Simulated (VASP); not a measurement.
# GaP (F-43m) in VASP: single point with PBE+D3(BJ)

Aim: the single point of GaP with PBE+D3(BJ).

Program: VASP 6.6.1. These are calculated values, not measurements. Logs are shortened: lines on timing, memory, paths and dates and some standing lists are left out, and cuts for length are marked.

**Experimental background.**

“Stacking defects in GaP nanowires: Electronic structure and optical properties”, 2018, arxiv:1810.01194 quotes, for a bulk crystal of GaP at 10 K: band gap 2.34 eV (indirect).

The runs below are set against these values where they give the same quantity.

## (1) The cell of the first run

It takes space group F-43m (No. 216, cubic). The conventional cell has a = 5.451 Å, b = 5.451 Å, c = 5.451 Å, α = 90.00°, β = 90.00°, γ = 90.00°. Within 3.1 Å of Ga (site symmetry -43m) lie 4 P at 2.36 Å. P (site symmetry -43m) has 4 Ga at 2.36 Å within 3.1 Å.

## (2) Single point, PBE+D3(BJ)

File INCAR:

```
SYSTEM = GaP
PREC = Accurate ; ENCUT = 500
EDIFF = 1E-6 ; ISMEAR = 0
SIGMA = 0.1 ; LREAL = .False.
LASPH = .True. ; NELM = 120
ALGO = Normal ; ISIF = 2
LWAVE = .False. ; LCHARG = .False.
GGA = PE ; IVDW = 12
NBANDS = 16 ; GGA_COMPAT = .False.
```

File KPOINTS:

```
regular mesh
0
Gamma
  6 6 6
  0 0 0
```

File POSCAR:

```
GaP
1.0
    0.0000000000      2.7252500000      2.7252500000
    2.7252500000      0.0000000000      2.7252500000
    2.7252500000      2.7252500000      0.0000000000
Ga P
1 1
Direct
    0.0000000000      0.0000000000      0.0000000000
    0.7500000000      0.7500000000      0.7500000000
```

Potentials or basis: VASP PAW PBE potentials, release 64 (Ga_d, P).

Started as:

```
cat potpaw_PBE.64/Ga_d/POTCAR potpaw_PBE.64/P/POTCAR > POTCAR
mpirun -np 1 vasp_std > vasp.out
```

OUTCAR:

```text
SYSTEM = GaP
   PREC = Accurate
   ENCUT = 500
   EDIFF = 1E-6
   ISMEAR = 0
   LREAL = .False.
   LASPH = .True.
   NELM = 120
   ISIF = 2
   GGA = PE
   IVDW = 12
 IVDW          = 12

 ion  position               nearest neighbor table
   1  0.000  0.000  0.000-   2 2.36   2 2.36   2 2.36   2 2.36
   2  0.750  0.750  0.750-   1 2.36   1 2.36   1 2.36   1 2.36

  LATTYP: Found a face centered cubic cell.
 ALAT       =     5.4505000000

  Lattice vectors:

 A1 = (   0.0000000000,   2.7252500000,   2.7252500000)
 A2 = (   2.7252500000,   0.0000000000,   2.7252500000)
 A3 = (   2.7252500000,   2.7252500000,   0.0000000000)

Analysis of symmetry for initial positions (statically):
=====================================================================
 Subroutine PRICEL returns:
 Original cell was already a primitive cell.

 Routine SETGRP: Setting up the symmetry group for a
 face centered cubic supercell.

 Subroutine GETGRP returns: Found 24 space group operations
 (whereof 24 operations were pure point group operations)
 out of a pool of 48 trial point group operations.

The static configuration has the point symmetry T_d .

Analysis of symmetry for dynamics (positions and initial velocities):
=====================================================================
 Subroutine PRICEL returns:
 Original cell was already a primitive cell.

 Routine SETGRP: Setting up the symmetry group for a
 face centered cubic supercell.

 Subroutine GETGRP returns: Found 24 space group operations
 (whereof 24 operations were pure point group operations)
 out of a pool of 48 trial point group operations.

The dynamic configuration has the point symmetry T_d .

 Subroutine INISYM returns: Found 24 space group operations
 (whereof 24 operations are pure point group operations),
 and found     1 'primitive' translations

----------------------------------------------------------------------------------------

                                     Primitive cell

  volume of cell :      40.4808

  direct lattice vectors                    reciprocal lattice vectors
     0.000000000  2.725250000  2.725250000    -0.183469406  0.183469406  0.183469406
     2.725250000  0.000000000  2.725250000     0.183469406 -0.183469406  0.183469406
     2.725250000  2.725250000  0.000000000     0.183469406  0.183469406 -0.183469406

  length of vectors
     3.854085511  3.854085511  3.854085511     0.317778334  0.317778334  0.317778334

  position of ions in fractional coordinates (direct lattice)
     0.000000000  0.000000000  0.000000000
     0.750000000  0.750000000  0.750000000

  ion indices of the primitive-cell ions
   primitive index   ion index
                 1           1
                 2           2

----------------------------------------------------------------------------------------

 KPOINTS: regular mesh

Automatic generation of k-mesh.
 Grid dimensions read from file:
 generate k-points for:    6    6    6

 Generating k-lattice:

  Cartesian coordinates                     Fractional coordinates (reciprocal lattice)
    -0.030578234  0.030578234  0.030578234     0.166666667  0.000000000  0.000000000
     0.030578234 -0.030578234  0.030578234     0.000000000  0.166666667  0.000000000
     0.030578234  0.030578234 -0.030578234     0.000000000  0.000000000  0.166666667

  Length of vectors
     0.052963056  0.052963056  0.052963056

  Shift w.r.t. Gamma in fractional coordinates (k-lattice)
     0.000000000  0.000000000  0.000000000

 Subroutine IBZKPT returns following result:
 ===========================================

 Found     16 irreducible k-points:

 Following reciprocal coordinates:
            Coordinates               Weight
  0.000000  0.000000  0.000000      1.000000
  0.166667  0.000000  0.000000      8.000000
  0.333333  0.000000  0.000000      8.000000
  0.500000  0.000000  0.000000      4.000000
  0.166667  0.166667  0.000000      6.000000
  0.333333  0.166667  0.000000     24.000000
[... 8 lines left out ...]
 -0.333333  0.333333  0.166667     24.000000
 -0.333333  0.500000  0.166667     12.000000
   k-points           NKPTS =     16   k-points in BZ     NKDIM =     16   number of bands    NBANDS=     16
   number of dos      NEDOS =    301   number of ions     NIONS =      2
   total plane-waves  NPLWV =  21952
   dimension x,y,z NGX =    28 NGY =   28 NGZ =   28
   dimension x,y,z NGXF=    56 NGYF=   56 NGZF=   56
   ions per type =               1   1
   NGX,Y,Z   is equivalent  to a cutoff of  12.08, 12.08, 12.08 a.u.
   NGXF,Y,Z  is equivalent  to a cutoff of  24.16, 24.16, 24.16 a.u.
 SYSTEM =  GaP
   PREC   = accura    normal or accurate (medium, high low for compatibility)
   ISTART =      0    job   : 0-new  1-cont  2-samecut
   ICHARG =      2    charge: 1-file 2-atom 10-const
   ISPIN  =      1    spin polarized calculation?
   LNONCOLLINEAR =      F non collinear calculations
   LSORBIT =      F    spin-orbit coupling
   LASPH  =      T    aspherical Exc in radial PAW
   ENCUT  =  500.0 eV  36.75 Ry    6.06 a.u.   7.03  7.03  7.03*2*pi/ulx,y,z
   NELM   =    120;   NELMIN=  2; NELMDL= -5     # of ELM steps
   EDIFF  = 0.1E-05   stopping-criterion for ELM
   LREAL  =      F    real-space projection
   EDIFFG = 0.1E-04   stopping-criterion for IOM
   NSW    =      0    number of steps for IOM
   IBRION =     -1    ionic relax: 0-MD 1-quasi-New 2-CG
   NFREE  =      0    steps in history (QN), initial steepest desc. (CG)
   ISIF   =      2    stress and relaxation
   ISYM   =      2    0-nonsym 1-usesym 2-fastsym
   POTIM  = 0.5000    time-step for ionic-motion
   TEBEG  =    0.0;   TEEND  =   0.0 temperature during run
   PSTRESS=    0.0 pullay stress
   NELECT =      18.0000    total number of electrons
   NUPDOWN=      -1.0000    fix difference up-down
   EMIN   =  10.00;   EMAX   =-10.00  energy-range for DOS
   EFERMI =   0.00;   METHOD = LEGACY
   ISMEAR =     0;   SIGMA  =   0.10  broadening in eV -4-tet -1-fermi 0-gaus
   EFERMI_NEDOS =   21; number of points for ismear=-14 and -15
   IALGO  =     38    algorithm
   IMIX   =      4    mixing-type and parameters
     AMIX     =   0.40;   BMIX     =  1.00
     AMIX_MAG =   1.60;   BMIX_MAG =  1.00
  volume/ion in A,a.u.               =      20.24       136.59
  Fermi-wavevector in a.u.,A,eV,Ry     =   1.249538  2.361284 21.243377  1.561344
  Thomas-Fermi vector in A             =   2.383574
   LORBIT       =      0    0 simple, 1 ext, 2 COOP (PROOUT), +10 PAW based schemes
   GGA     = PE    functional components
   LHFCALC =     F    Hartree Fock is set to
   AEXX    =    0.0000 exact exchange contribution
   IVDW    =    12    specifies the selected vdW correction
   LEPSILON=     F    determine dielectric tensor
   LRPA    =     F    only Hartree local field effects (RPA)
 non-spin polarized calculation
 Gauss-broadening in eV      SIGMA  =   0.10
  energy-cutoff  :      500.00
  volume of cell :       40.48
 maximum number of plane-waves:      1056
   NGX = 13   NGY = 13   NGZ = 13

 number of electron      18.0000016 magnetization

 Free energy of the ion-electron system (eV)
  ---------------------------------------------------
  ext. energy  EPLUGINS =         0.00000000
  ---------------------------------------------------
  free energy    TOTEN  =        -9.10227132 eV

  energy without entropy =       -9.10227132  energy(sigma->0) =       -9.10227132

 E-fermi :   5.0698     XC(G=0):  -9.8301

 val. band max:        4.6587759743   @ k =   0.0000   0.0000   0.0000
 cond. band min:       6.3097570344   @ k =   0.5000   0.5000   0.0000
 fundamental gap:      1.6509810602
 Fermi energy:         5.0697644269

 k-point     1 :       0.0000    0.0000    0.0000
  band No.  band energies     occupation
      1      -9.8992      2.00000
      2      -9.8992      2.00000
      3      -9.8992      2.00000
      4      -9.7997      2.00000
      5      -9.7997      2.00000
      6      -7.8342      2.00000
[... 8 lines left out ...]
     15      14.4429      0.00000
     16      14.4429      0.00000

 k-point     2 :       0.1667    0.0000    0.0000
  band No.  band energies     occupation
      1      -9.9220      2.00000
      2      -9.8913      2.00000
      3      -9.8913      2.00000
      4      -9.7995      2.00000
      5      -9.7995      2.00000
      6      -7.4781      2.00000
[... 8 lines left out ...]
     15      13.6239      0.00000
     16      14.7136      0.00000

 k-point     3 :       0.3333    0.0000    0.0000
  band No.  band energies     occupation
      1      -9.9622      2.00000
      2      -9.8788      2.00000
      3      -9.8788      2.00000
      4      -9.7960      2.00000
      5      -9.7960      2.00000
      6      -6.5308      2.00000
[... 8 lines left out ...]
     15      14.3034      0.00000
     16      14.3582      0.00000

 k-point     4 :       0.5000    0.0000    0.0000
  band No.  band energies     occupation
      1      -9.9805      2.00000
      2      -9.8744      2.00000
      3      -9.8744      2.00000
      4      -9.7923      2.00000
      5      -9.7923      2.00000
      6      -5.7675      2.00000
[... 8 lines left out ...]
     15      16.3436      0.00000
     16      16.3436      0.00000

 k-point     5 :       0.1667    0.1667    0.0000
  band No.  band energies     occupation
      1      -9.9358      2.00000
      2      -9.8835      2.00000
      3      -9.8835      2.00000
      4      -9.8070      2.00000
      5      -9.7942      2.00000
      6      -7.3598      2.00000
[... 8 lines left out ...]
     15      14.8748      0.00000
     16      15.5265      0.00000

 k-point     6 :       0.3333    0.1667    0.0000
  band No.  band energies     occupation
      1      -9.9662      2.00000
      2      -9.8724      2.00000
      3      -9.8691      2.00000
      4      -9.8106      2.00000
      5      -9.7898      2.00000
      6      -6.5978      2.00000
[... 8 lines left out ...]
     15      15.3899      0.00000
     16      16.3127      0.00000

 k-point     7 :       0.5000    0.1667    0.0000
  band No.  band energies     occupation
      1      -9.9838      2.00000
      2      -9.8694      2.00000
      3      -9.8632      2.00000
      4      -9.8037      2.00000
      5      -9.7900      2.00000
      6      -5.6258      2.00000
[... 8 lines left out ...]
     15      16.3612      0.00000
     16      16.9447      0.00000

 k-point     8 :      -0.3333    0.1667    0.0000
  band No.  band energies     occupation
      1      -9.9764      2.00000
      2      -9.8714      2.00000
      3      -9.8680      2.00000
      4      -9.7986      2.00000
      5      -9.7964      2.00000
      6      -5.9112      2.00000
[... 8 lines left out ...]
     15      15.4577      0.00000
     16      17.0945      0.00000

 k-point     9 :      -0.1667    0.1667    0.0000
  band No.  band energies     occupation
      1      -9.9489      2.00000
      2      -9.8821      2.00000
      3      -9.8787      2.00000
      4      -9.8033      2.00000
      5      -9.7956      2.00000
      6      -6.9179      2.00000
[... 8 lines left out ...]
     15      14.9166      0.00000
     16      16.3060      0.00000

 k-point    10 :       0.3333    0.3333    0.0000
  band No.  band energies     occupation
      1      -9.9927      2.00000
      2      -9.8509      2.00000
      3      -9.8509      2.00000
      4      -9.8253      2.00000
      5      -9.7834      2.00000
      6      -6.0684      2.00000
[... 8 lines left out ...]
     15      16.0592      0.00000
     16      19.1027      0.00000

 k-point    11 :       0.5000    0.3333    0.0000
  band No.  band energies     occupation
      1     -10.0032      2.00000
      2      -9.8488      2.00000
      3      -9.8427      2.00000
      4      -9.8242      2.00000
      5      -9.7831      2.00000
      6      -5.2077      2.00000
[... 8 lines left out ...]
     15      16.5813      0.00000
     16      17.9332      0.00000

 k-point    12 :      -0.3333    0.3333    0.0000
  band No.  band energies     occupation
      1      -9.9924      2.00000
      2      -9.8608      2.00000
      3      -9.8495      2.00000
      4      -9.8105      2.00000
      5      -9.7927      2.00000
      6      -5.1051      2.00000
[... 8 lines left out ...]
     15      14.2431      0.00000
     16      19.7132      0.00000

 k-point    13 :       0.5000    0.5000    0.0000
  band No.  band energies     occupation
      1     -10.0165      2.00000
      2      -9.8354      2.00000
      3      -9.8340      2.00000
      4      -9.8340      2.00000
      5      -9.7779      2.00000
      6      -4.8672      2.00000
[... 8 lines left out ...]
     15      17.0548      0.00000
     16      17.6560      0.00000

 k-point    14 :       0.5000    0.3333    0.1667
  band No.  band energies     occupation
      1      -9.9856      2.00000
      2      -9.8648      2.00000
      3      -9.8538      2.00000
      4      -9.8137      2.00000
      5      -9.7888      2.00000
      6      -5.7549      2.00000
[... 8 lines left out ...]
     15      16.4780      0.00000
     16      17.9280      0.00000

 k-point    15 :      -0.3333    0.3333    0.1667
  band No.  band energies     occupation
      1      -9.9918      2.00000
      2      -9.8648      2.00000
      3      -9.8470      2.00000
      4      -9.8104      2.00000
      5      -9.7919      2.00000
      6      -5.1027      2.00000
[... 8 lines left out ...]
     15      17.1315      0.00000
     16      17.4370      0.00000

 k-point    16 :      -0.3333    0.5000    0.1667
  band No.  band energies     occupation
      1     -10.0026      2.00000
      2      -9.8535      2.00000
      3      -9.8391      2.00000
      4      -9.8202      2.00000
      5      -9.7865      2.00000
      6      -4.7986      2.00000
[... 8 lines left out ...]
     15      16.5627      0.00000
     16      18.2637      0.00000

------------------------ aborting loop because EDIFF is reached ----------------------------------------

 Edisp (eV)   -0.63299

 E8    (eV) :    -0.2684

  FORCE on cell =-STRESS in cart. coord.  units (eV):
  Direction    XX          YY          ZZ          XY          YZ          ZX
  --------------------------------------------------------------------------------------
  -------------------------------------------------------------------------------------
  Total      -0.07110    -0.07110    -0.07110     0.00000     0.00000     0.00000
  in kB      -2.81417    -2.81417    -2.81417     0.00000     0.00000     0.00000
  external pressure =       -2.81 kB  Pullay stress =        0.00 kB

 VOLUME and BASIS-vectors are now :
 -----------------------------------------------------------------------------
  energy-cutoff  :      500.00
  volume of cell :       40.48
      direct lattice vectors                 reciprocal lattice vectors
     0.000000000  2.725250000  2.725250000    -0.183469406  0.183469406  0.183469406
     2.725250000  0.000000000  2.725250000     0.183469406 -0.183469406  0.183469406
     2.725250000  2.725250000  0.000000000     0.183469406  0.183469406 -0.183469406

 POSITION                                       TOTAL-FORCE (eV/Angst)
 -----------------------------------------------------------------------------------
      0.00000      0.00000      0.00000         0.000000      0.000000     -0.000000
      4.08788      4.08788      4.08788        -0.000000     -0.000000      0.000000
 -----------------------------------------------------------------------------------
    total drift:                               -0.000001     -0.000001     -0.000001

  FREE ENERGIE OF THE ION-ELECTRON SYSTEM (eV)
  ---------------------------------------------------
  free  energy   TOTEN  =        -9.7352635969 eV

  energy  without entropy=       -9.7352635969  energy(sigma->0) =       -9.73526360
```

Wall time 12 s (1 thread of Intel Xeon 8481C, shared host); peak memory 0.16 GiB.

What came out:

```yaml
Free_energy: -9.7353 eV
Pressure: -0.3 GPa
Band_gap_on_the_k_mesh: 1.65 eV (least direct gap 1.82 eV)
Dispersion_energy_per_atom: -0.316 eV
```

## (3) Comparison with measurements

Step 2. Against the measured gap of GaP, 2.34 eV (indirect; 10 K; quoted in “Stacking defects in GaP nanowires: Electronic structure and optical properties”, 2018, arxiv:1810.01194), the calculated 1.65 eV is off by -0.69 eV. Spin-orbit coupling on Ga is left out. The value is that of PBE+D3(BJ) on a finite k mesh, which can miss the band edges, without temperature or zero-point motion. Semilocal functionals fall short of measured gaps as a rule.
